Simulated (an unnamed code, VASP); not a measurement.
# C: VASP beside the unnamed code

Contents of INCAR:

```
SYSTEM = C
ALGO = Normal ; EDIFF = 1E-6
ENCUT = 600 ; GGA = CA
GGA_COMPAT = .False. ; ISIF = 2
ISMEAR = 0 ; LASPH = .True.
LCHARG = .False. ; LREAL = .False.
LWAVE = .False. ; NBANDS = 11
NELM = 120 ; PREC = Accurate
SIGMA = 0.02
```

File KPOINTS:

```
k-points
0
Gamma
  12 12 12
  0 0 0
```

Contents of POSCAR:

```
C
1.0
    0.0000000000      1.7657474434      1.7657474434
    1.7657474434      0.0000000000      1.7657474434
    1.7657474434      1.7657474434      0.0000000000
C
2
Direct
    0.0000000000      0.0000000000      0.0000000000
    0.2500000000      0.2500000000      0.2500000000
```

Input for the unnamed code:

```yaml
crystal:
  lattice:
    - [0.0, 1.7657474434, 1.7657474434]
    - [1.7657474434, 0.0, 1.7657474434]
    - [1.7657474434, 1.7657474434, 0.0]
  atoms:
    - { symbol: C, position: [0.0, 0.0, 0.0] }
    - { symbol: C, position: [0.25, 0.25, 0.25] }
basis:
  ecutwfc: 420
kpoints:
  mp_grid: { grid: [12, 12, 12] }
  band_path:
    path:
      - [[0.0, 0.0, 0.0], [0.5, 0.0, 0.5], [0.625, 0.25, 0.625]]
      - [[0.375, 0.375, 0.75], [0.0, 0.0, 0.0], [0.5, 0.5, 0.5], [0.5, 0.25, 0.75], [0.5, 0.0, 0.5]]
    npoints: 10
hamiltonian:
  xc: lda
  pseudopotentials: { kind: paw, paw: { folder: soft_1 } }
scf:
  occupations: { method: gaussian, width: 0.02 }
  n_extra_bands: 7
output:
  forces: true
  stress: true
  eigenvalues: true
```

Alike in both runs: task single point; functional LDA; k mesh 12 × 12 × 12; occupations gaussian, width 0.02 eV; no spin polarisation.

```csv
,VASP,unnamed code
version,VASP 6.6.1,unnamed code
potentials or method,"VASP PAW LDA potentials, release 64 (C), cutoff 600 eV","scalar-relativistic, plane waves, PAW"
valence electrons in the cell,8,8
```

The unnamed code gave:

| Item | Value |
| --- | --- |
| gap on the k mesh at the Fermi level (eV) | 4.20 |
| least direct gap on the mesh (eV) | 5.62 |
| pressure (GPa) | 0.0 |

Q: What did VASP give for the same quantities?

A: gap on the k mesh at the Fermi level (eV): 4.20; least direct gap on the mesh (eV): 5.63; pressure (GPa): 0.9.

LDA's correlation is that of Perdew and Zunger in VASP and of Perdew and Wang (1992) in the unnamed code.

Time and hardware:

|  | VASP | unnamed code |
| --- | --- | --- |
| wall time | not given | 0.82 s |
| run on | 1 core | 2 threads |
| processor | Intel Xeon 6975P-C | Intel Xeon Platinum 8488C (Sapphire Rapids) |
| launch command | `mpirun -np 1 vasp_std > vasp.out` | `dft run input.yaml --threads 2 --pin off --max-ram 5120MiB --backend cpu --events-out ev --progress --plain --runs-dir out` |

Each run was timed once on a shared host, so it is rough. A time includes anything else that the run computed. The unnamed code was a development build.
